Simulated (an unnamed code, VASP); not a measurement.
## One calculation of LuSi2Ge3, two programs

```
Lu Si Ge
1.0
     5.57382    0.00000    0.00000
    -2.78691    4.82707    0.00000
     0.00000    0.00000    7.53246
Lu Si Ge
1 2 3
Direct
  0.00000 0.00000 0.00000
  0.00000 0.00000 0.64492
  0.00000 0.00000 0.35508
  0.50000 0.00000 0.00000
  0.00000 0.50000 0.00000
  0.50000 0.50000 0.00000
```

Alike in both runs: functional PBE; k mesh 6 × 6 × 4; occupations gaussian, width 0.1 eV; no spin polarisation.

The unnamed code relaxed the structure, and its values are those at the end. VASP's run is a single point on that final structure, the one shown.

```csv
,VASP,unnamed code
version,VASP 6.6.1,unnamed code
potentials or method,"VASP PAW PBE potentials, release 64 (Lu, Si, Ge_d)","scalar-relativistic, plane waves, PAW"
plane-wave cutoff (eV),520,420
valence electrons in the cell,75,75
```

|  | VASP | unnamed code | unnamed code less VASP |
| --- | --- | --- | --- |
| gap on the k mesh at the Fermi level (eV) | none | none | - |
| pressure (GPa) | 0.1 | 0.0 | -0.09 |
| rms of the force components (eV/Å) | 0.003 | 0.007 | +0.0039 |

A gap of «none» marks a metal or a gap that the smearing closes.

Spin-orbit coupling is off throughout.

Time and hardware:

|  | unnamed code | VASP |
| --- | --- | --- |
| wall time | 48 s | not given |
| run on | 1 thread | 1 core |
| processor | Arm Neoverse V2 | AMD EPYC 7R43 (Zen 3) |
| launch command | `dft run input.yaml --threads 1 --pin off --max-ram 2560MiB --backend cpu --events-out ev --progress --plain --runs-dir out` | `mpirun -np 1 vasp_std > vasp.out` |

Each time is that of a single run on a host shared with other jobs, which can slow it. The unnamed code's time covers its whole relaxation, of 4 steps. The unnamed code was a development build.
